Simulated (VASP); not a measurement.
# Te2O (P6/mmm) in VASP: notebook

The runs below take Te2O through relaxation of cell and atoms, with PBE.

Program: VASP 6.6.1. These are calculated values, not measurements. Logs are shortened: lines on timing, memory, paths and dates and some standing lists are left out, and cuts for length are marked.

**1. The cell of the first run**

It takes space group P6/mmm (No. 191, hexagonal). Conventional cell: a = 4.915 Å, b = 4.915 Å, c = 3.138 Å, α = 90.00°, β = 90.00°, γ = 120.00°. Te (site symmetry -6m2) has 5 Te at 2.84 to 3.14 Å and 6 O at 3.24 Å within 3.7 Å. O (site symmetry 6/mmm) has 2 O at 3.14 Å and 12 Te at 3.24 Å within 4.1 Å.

**2. Relaxation of cell and atoms, PBE**

Contents of INCAR:

```
SYSTEM = Te2O
ALGO = Normal ; EDIFF = 1E-7
EDIFFG = -0.04 ; ENCUT = 600
GGA = PE ; GGA_COMPAT = .FALSE.
IBRION = 2 ; ISIF = 3
ISMEAR = 0 ; LASPH = .TRUE.
LCHARG = .FALSE. ; LREAL = .FALSE.
LWAVE = .FALSE. ; NELM = 120
NELMIN = 4 ; NSW = 90
PREC = Accurate ; SIGMA = 0.1
```

Contents of KPOINTS:

```
k-points
0
G
  6 6 6
  0 0 0
```

Contents of POSCAR:

```
Te2O
1.0
    4.9149026814      0.0000000000      0.0000000000
   -2.4574513407      4.2564305792      0.0000000000
    0.0000000000      0.0000000000      3.1381325065
Te O
2 1
Direct
    0.3333333333      0.6666666667      0.5000000000
    0.6666666667      0.3333333333      0.5000000000
    0.0000000000      0.0000000000      0.0000000000
```

Potentials or basis: VASP PAW PBE potentials, release 64 (Te, O).

Command:

```sh
$ cat potpaw_PBE.64/Te/POTCAR potpaw_PBE.64/O/POTCAR > POTCAR
$ mpirun -np 1 vasp_std > vasp.out
```

OUTCAR:

```text
SYSTEM = Te2O
   EDIFF = 1E-7
   EDIFFG = -0.04
   ENCUT = 600
   GGA = PE
   IBRION = 2
   ISIF = 3
   ISMEAR = 0
   LASPH = .TRUE.
   LREAL = .FALSE.
   NELM = 120
   NELMIN = 4
   NSW = 90
   PREC = Accurate

 ion  position               nearest neighbor table
   1  0.333  0.667  0.500-   2 2.84   2 2.84   2 2.84
   2  0.667  0.333  0.500-   1 2.84   1 2.84   1 2.84
   3  0.000  0.000  0.000-

  LATTYP: Found a hexagonal cell.
 ALAT       =     4.9149026814
 C/A-ratio  =     0.6384933151

  Lattice vectors:

 A1 = (   4.9149026814,   0.0000000000,   0.0000000000)
 A2 = (  -2.4574513407,   4.2564305792,   0.0000000000)
 A3 = (   0.0000000000,   0.0000000000,   3.1381325065)

Analysis of symmetry for initial positions (statically):
=====================================================================
 Subroutine PRICEL returns:
 Original cell was already a primitive cell.

 Routine SETGRP: Setting up the symmetry group for a
 hexagonal supercell.

 Subroutine GETGRP returns: Found 24 space group operations
 (whereof 24 operations were pure point group operations)
 out of a pool of 24 trial point group operations.

The static configuration has the point symmetry D_6h.

Analysis of symmetry for dynamics (positions and initial velocities):
=====================================================================
 Subroutine PRICEL returns:
 Original cell was already a primitive cell.

 Routine SETGRP: Setting up the symmetry group for a
 hexagonal supercell.

 Subroutine GETGRP returns: Found 24 space group operations
 (whereof 24 operations were pure point group operations)
 out of a pool of 24 trial point group operations.

The dynamic configuration has the point symmetry D_6h.

 Subroutine INISYM returns: Found 24 space group operations
 (whereof 24 operations are pure point group operations),
 and found     1 'primitive' translations

----------------------------------------------------------------------------------------

                                     Primitive cell

  volume of cell :      65.6496

  direct lattice vectors                    reciprocal lattice vectors
     4.914902681  0.000000000  0.000000000     0.203462828  0.117469319  0.000000000
    -2.457451341  4.256430579  0.000000000     0.000000000  0.234938637  0.000000000
     0.000000000  0.000000000  3.138132506     0.000000000  0.000000000  0.318660859

  length of vectors
     4.914902681  4.914902681  3.138132506     0.234938637  0.234938637  0.318660859

  position of ions in fractional coordinates (direct lattice)
     0.333333333  0.666666667  0.500000000
     0.666666667  0.333333333  0.500000000
     0.000000000  0.000000000  0.000000000

  ion indices of the primitive-cell ions
   primitive index   ion index
                 1           1
                 2           2
                 3           3

----------------------------------------------------------------------------------------

 KPOINTS: k-points

Automatic generation of k-mesh.
 Grid dimensions read from file:
 generate k-points for:    6    6    6

 Generating k-lattice:

  Cartesian coordinates                     Fractional coordinates (reciprocal lattice)
     0.033910471  0.019578220  0.000000000     0.166666667  0.000000000  0.000000000
     0.000000000  0.039156440  0.000000000     0.000000000  0.166666667  0.000000000
     0.000000000  0.000000000  0.053110143     0.000000000  0.000000000  0.166666667

  Length of vectors
     0.039156440  0.039156440  0.053110143

  Shift w.r.t. Gamma in fractional coordinates (k-lattice)
     0.000000000  0.000000000  0.000000000

 Subroutine IBZKPT returns following result:
 ===========================================

 Found     28 irreducible k-points:

 Following reciprocal coordinates:
            Coordinates               Weight
  0.000000  0.000000  0.000000      1.000000
  0.166667  0.000000  0.000000      6.000000
  0.333333  0.000000  0.000000      6.000000
  0.500000  0.000000  0.000000      3.000000
  0.166667  0.166667  0.000000      6.000000
  0.333333  0.166667  0.000000     12.000000
[... 16 lines left out ...]
  0.166667  0.000000  0.500000      6.000000
  0.333333  0.000000  0.500000      6.000000
 [... further k-points ...]
   k-points           NKPTS =     28   k-points in BZ     NKDIM =     28   number of bands    NBANDS=     13
   number of dos      NEDOS =    301   number of ions     NIONS =      3
   total plane-waves  NPLWV =  44800
   dimension x,y,z NGX =    40 NGY =   40 NGZ =   28
   dimension x,y,z NGXF=    80 NGYF=   80 NGZF=   56
   ions per type =               2   1
   NGX,Y,Z   is equivalent  to a cutoff of  13.53, 13.53, 14.83 a.u.
   NGXF,Y,Z  is equivalent  to a cutoff of  27.06, 27.06, 29.67 a.u.
 SYSTEM =  Te2O
   PREC   = accura    normal or accurate (medium, high low for compatibility)
   ISTART =      0    job   : 0-new  1-cont  2-samecut
   ICHARG =      2    charge: 1-file 2-atom 10-const
   ISPIN  =      1    spin polarized calculation?
   LNONCOLLINEAR =      F non collinear calculations
   LSORBIT =      F    spin-orbit coupling
   LASPH  =      T    aspherical Exc in radial PAW
   ENCUT  =  600.0 eV  44.10 Ry    6.64 a.u.   9.82  9.82  6.27*2*pi/ulx,y,z
   NELM   =    120;   NELMIN=  4; NELMDL= -5     # of ELM steps
   EDIFF  = 0.1E-06   stopping-criterion for ELM
   LREAL  =      F    real-space projection
   EDIFFG = -.4E-01   stopping-criterion for IOM
   NSW    =     90    number of steps for IOM
   IBRION =      2    ionic relax: 0-MD 1-quasi-New 2-CG
   NFREE  =      1    steps in history (QN), initial steepest desc. (CG)
   ISIF   =      3    stress and relaxation
   ISYM   =      2    0-nonsym 1-usesym 2-fastsym
   POTIM  = 0.5000    time-step for ionic-motion
   TEBEG  =    0.0;   TEEND  =   0.0 temperature during run
   PSTRESS=    0.0 pullay stress
   NELECT =      18.0000    total number of electrons
   NUPDOWN=      -1.0000    fix difference up-down
   EMIN   =  10.00;   EMAX   =-10.00  energy-range for DOS
   EFERMI =   0.00;   METHOD = LEGACY
   ISMEAR =     0;   SIGMA  =   0.10  broadening in eV -4-tet -1-fermi 0-gaus
   EFERMI_NEDOS =   21; number of points for ismear=-14 and -15
   IALGO  =     38    algorithm
   IMIX   =      4    mixing-type and parameters
     AMIX     =   0.40;   BMIX     =  1.00
     AMIX_MAG =   1.60;   BMIX_MAG =  1.00
  volume/ion in A,a.u.               =      21.88       147.68
  Fermi-wavevector in a.u.,A,eV,Ry     =   1.063543  2.009805 15.389874  1.131124
  Thomas-Fermi vector in A             =   2.199031
   LORBIT       =      0    0 simple, 1 ext, 2 COOP (PROOUT), +10 PAW based schemes
   GGA     = PE    functional components
   LHFCALC =     F    Hartree Fock is set to
   AEXX    =    0.0000 exact exchange contribution
   IVDW    =     0    specifies the selected vdW correction
   LEPSILON=     F    determine dielectric tensor
   LRPA    =     F    only Hartree local field effects (RPA)
 conjugate gradient relaxation of ions
 non-spin polarized calculation
 Gauss-broadening in eV      SIGMA  =   0.10
  energy-cutoff  :      600.00
  volume of cell :       65.65
 maximum number of plane-waves:      2212
 NGX is ok and might be reduce to    40

 number of electron      17.9999996 magnetization

 Free energy of the ion-electron system (eV)
  ---------------------------------------------------
  ext. energy  EPLUGINS =         0.00000000
  ---------------------------------------------------
  free energy    TOTEN  =        -9.40328706 eV

  energy without entropy =       -9.38596959  energy(sigma->0) =       -9.39462832

 E-fermi :   6.6839     XC(G=0): -10.1144

 val. band max:        6.6573006214   @ k =   0.3333   0.3333   0.0000
 cond. band min:       6.7376278970   @ k =   0.3333   0.1667   0.1667
 fundamental gap:      0.0803272756
 Fermi energy:         6.6838901293

 k-point     1 :       0.0000    0.0000    0.0000
  band No.  band energies     occupation
      1      -9.2837      2.00000
      2      -7.1580      2.00000
      3      -2.9072      2.00000
      4       1.6378      2.00000
      5       1.6378      2.00000
      6       4.1100      2.00000
      7       4.1100      2.00000
      8       6.2483      2.00000
      9       8.2535      0.00000
     10       8.7955      0.00000
     11       8.7955      0.00000
     12      11.3864      0.00000
     13      12.7044      0.00000

 k-point     2 :       0.1667    0.0000    0.0000
  band No.  band energies     occupation
      1      -9.1931      2.00000
      2      -7.1156      2.00000
      3      -3.5287      2.00000
      4       1.3087      2.00000
      5       2.0861      2.00000
      6       4.6935      2.00000
      7       4.8491      2.00000
      8       6.3398      2.00000
      9       8.1628      0.00000
     10       8.2819      0.00000
     11       8.8074      0.00000
     12      11.0392      0.00000
     13      12.9521      0.00000

 k-point     3 :       0.3333    0.0000    0.0000
  band No.  band energies     occupation
      1      -9.0013      2.00000
      2      -6.9428      2.00000
      3      -4.6384      2.00000
      4       0.8551      2.00000
      5       2.9972      2.00000
      6       5.7384      2.00000
      7       6.1955      2.00000
      8       6.5306      1.96981
      9       7.2307      0.00000
     10       8.4230      0.00000
     11       8.8460      0.00000
     12      10.2928      0.00000
     13      13.4966      0.00000
[... 305 lines left out ...]
 k-point    23 :       0.1667    0.0000    0.5000
  band No.  band energies     occupation
      1      -8.6246      2.00000
      2      -5.8819      2.00000
      3      -1.5473      2.00000
      4       0.6252      2.00000
      5       2.8396      2.00000
      6       3.6679      2.00000
      7       3.6960      2.00000
      8       5.1895      2.00000
      9       5.6095      2.00000
     10       5.8128      2.00000
     11       8.3406      0.00000
     12       8.3909      0.00000
     13      11.2522      0.00000

 k-point    24 :       0.3333    0.0000    0.5000
  band No.  band energies     occupation
      1      -8.6082      2.00000
      2      -5.3781      2.00000
      3      -2.7953      2.00000
      4       0.8167      2.00000
      5       2.5149      2.00000
      6       2.8989      2.00000
      7       3.8647      2.00000
      8       5.5151      2.00000
      9       6.0566      2.00000
     10       6.2733      2.00000
     11       9.1866      0.00000
     12       9.5994      0.00000
     13      11.5387      0.00000

 [... further k-points ...]

------------------------ aborting loop because EDIFF is reached ----------------------------------------

  FORCE on cell =-STRESS in cart. coord.  units (eV):
  Direction    XX          YY          ZZ          XY          YZ          ZX
  --------------------------------------------------------------------------------------
  -------------------------------------------------------------------------------------
  Total       -0.0120176     -0.0120176      0.0386649      0.0000000      0.0000000      0.0000000
  in kB       -0.2932907     -0.2932907      0.9436175      0.0000000      0.0000000      0.0000000
  external PRESSURE =       0.1190120 kB  Pullay stress =       0.0000000 kB

 VOLUME and BASIS-vectors are now :
 -----------------------------------------------------------------------------
  energy-cutoff  :      600.00
  volume of cell :       65.65
      direct lattice vectors                 reciprocal lattice vectors
     4.914902681  0.000000000  0.000000000     0.203462828  0.117469319  0.000000000
    -2.457451341  4.256430579  0.000000000     0.000000000  0.234938637  0.000000000
     0.000000000  0.000000000  3.138132506     0.000000000  0.000000000  0.318660859

 POSITION                                       TOTAL-FORCE (eV/Angst)
 -----------------------------------------------------------------------------------
     -0.00000      2.83762      1.56907        -0.000000      0.000000      0.000000
      2.45745      1.41881      1.56907         0.000000      0.000000     -0.000000
      0.00000      0.00000      0.00000         0.000000      0.000000     -0.000000
 -----------------------------------------------------------------------------------
    total drift:                                0.000000     -0.000000      0.000000

  FREE ENERGIE OF THE ION-ELECTRON SYSTEM (eV)
  ---------------------------------------------------
  free  energy   TOTEN  =        -9.4032870591 eV

  energy  without entropy=       -9.3859695872  energy(sigma->0) =       -9.39462832

 reached required accuracy - stopping structural energy minimisation
```

Run time: 34 s. Hardware: 1 thread of Intel Xeon 8481C, shared host; peak memory 0.21 GiB.

What came out:

| Item | Value |
| --- | --- |
| Free energy | -9.4033 eV |
| Pressure after relaxing | 0.0 GPa |
| Band gap on the k mesh | zero (bands 9 and 10 overlap by 2.59 eV) |

Stress tensor (GPa, compression positive):
```
-0.03  0.00  0.00
 0.00 -0.03  0.00
 0.00  0.00  0.09
```

Final structure:
```
CELL_PARAMETERS angstrom
4.91490 0.00000 0.00000
-2.45745 4.25643 0.00000
0.00000 0.00000 3.13813
ATOMIC_POSITIONS crystal
Te 0.33333 0.66667 0.50000
Te 0.66667 0.33333 0.50000
O 0.00000 0.00000 0.00000
```

Levels at points of the mesh, in eV from the Fermi level:
```csv
k point,band 5,band 6,band 7,band 8,band 9,band 10,band 11,band 12,band 13
"(0.00, 0.00, 0.00)",-5.05,-2.57,-2.57,-0.44,1.57,2.11,2.11,4.70,6.02
"(0.50, 0.00, 0.00)",-3.02,-0.92,-0.42,-0.06,1.27,1.91,2.20,3.15,6.66
"(0.00, 0.00, 0.50)",-3.65,-3.65,-2.61,-1.33,-1.02,-1.02,1.10,1.10,4.42
"(0.50, 0.00, 0.50)",-4.31,-4.23,-2.94,-1.21,-0.12,0.23,2.63,3.76,5.00
```

Caveat: spin-orbit coupling is left out, which moves the levels of the heavy elements.

**3. Relaxation of cell and atoms, PBE**

This run uses another cell than the first one, of 22.92 Å³/atom.

Contents of INCAR:

```
PREC = Accurate ; ENCUT = 600
EDIFF = 1E-7 ; ISMEAR = 0
SIGMA = 0.1 ; LREAL = F
LASPH = T ; NELM = 120
ALGO = Normal ; ISIF = 3
LWAVE = F ; LCHARG = F
GGA = PE ; IBRION = 2
NSW = 90 ; EDIFFG = -0.04
GGA_COMPAT = F ; NELMIN = 4
```

Contents of KPOINTS:

```
Automatic mesh
0
Gamma
  6 6 4
```

Contents of POSCAR:

```
Te2O
1.0
    4.1896130191      0.0000000000      0.0000000000
   -2.0948065095      3.6283113066      0.0000000000
    0.0000000000      0.0000000000      4.5236685422
Te O
2 1
Direct
    0.3333333333      0.6666666667      0.5000000000
    0.6666666667      0.3333333333      0.5000000000
    0.0000000000      0.0000000000      0.0000000000
```

Potentials or basis: VASP PAW PBE potentials, release 64 (Te, O).

Command:

```sh
$ cat potpaw_PBE.64/Te/POTCAR potpaw_PBE.64/O/POTCAR > POTCAR
$ mpirun -np 1 vasp_std > vasp.out
```

Wall time 6.4 min (1 thread of Intel Xeon 8481C, shared host); peak memory 0.24 GiB.

It converged, with:

```yaml
Free_energy: -9.4268 eV
Relaxed_volume: 21.75 Å³/atom
Relaxed_cell: a = 4.903 Å, b = 4.903 Å, c = 3.133 Å, α = 90.00°, β = 90.00°, γ = 120.00°
Space_group_after_relaxing_to_0.1_Å: P6/mmm (No. 191)
Energy_gained_by_relaxing: 1536.3 meV/atom
Ionic_steps: 15
Pressure_after_relaxing: 0.0 GPa
Band_gap_on_the_k_mesh: zero (bands 9 and 10 overlap by 2.65 eV)
```

The path:
```tsv
step	energy change (eV)	largest force (eV/Å)	pressure (GPa)	volume (Å³)
1	0.0000	0.0000	33.32	68.77
2	-1.5742	0.0000	-10.68	120.98
3	-3.3544	0.0000	-3.84	92.43
4	-3.3590	0.0000	-3.39	91.67
5	-3.3596	0.0000	-2.98	91.00
6	-3.6249	0.0000	-3.24	85.22
7	-4.0253	0.0000	-3.19	76.85
8	-4.4035	0.0000	6.78	60.35
9	-4.4273	0.0000	-2.54	70.28
10	-4.6036	0.0000	0.06	65.30
11	-4.6068	0.0000	0.81	64.50
12	-4.6050	0.0000	-0.30	65.50
13	-4.6083	0.0000	0.35	64.90
14	-4.6086	0.0000	-0.23	65.48
15	-4.6089	0.0000	0.00	65.24
```

Final structure:
```
Te O
1.0
     4.90342    0.00000    0.00000
    -2.45171    4.24649    0.00000
     0.00000    0.00000    3.13307
Te O
2 1
Direct
  0.33333 0.66667 0.50000
  0.66667 0.33333 0.50000
  0.00000 0.00000 0.00000
```

Levels at points of the mesh, in eV from the Fermi level:
```
           k point  band 5  band 6  band 7  band 8  band 9  band 10  band 11  band 12  band 13
(0.00, 0.00, 0.00)   -5.10   -2.62   -2.62   -0.42    1.59     2.11     2.11     4.75     6.01
(0.50, 0.00, 0.00)   -3.04   -0.95   -0.45   -0.02    1.28     1.92     2.20     3.17     6.66
(0.00, 0.00, 0.50)   -3.69   -3.69   -2.60   -1.30   -1.06    -1.06     1.09     1.09     4.40
(0.50, 0.00, 0.50)   -4.36   -4.25   -2.95   -1.25   -0.15     0.25     2.66     3.77     4.98
```

Caveat: a cell axis changed by over 15 % at a fixed basis, so the end point is rough; spin-orbit coupling is left out, which moves the levels of the heavy elements.

The gap in the log of VASP goes by the Fermi energy; the results here count the filled bands.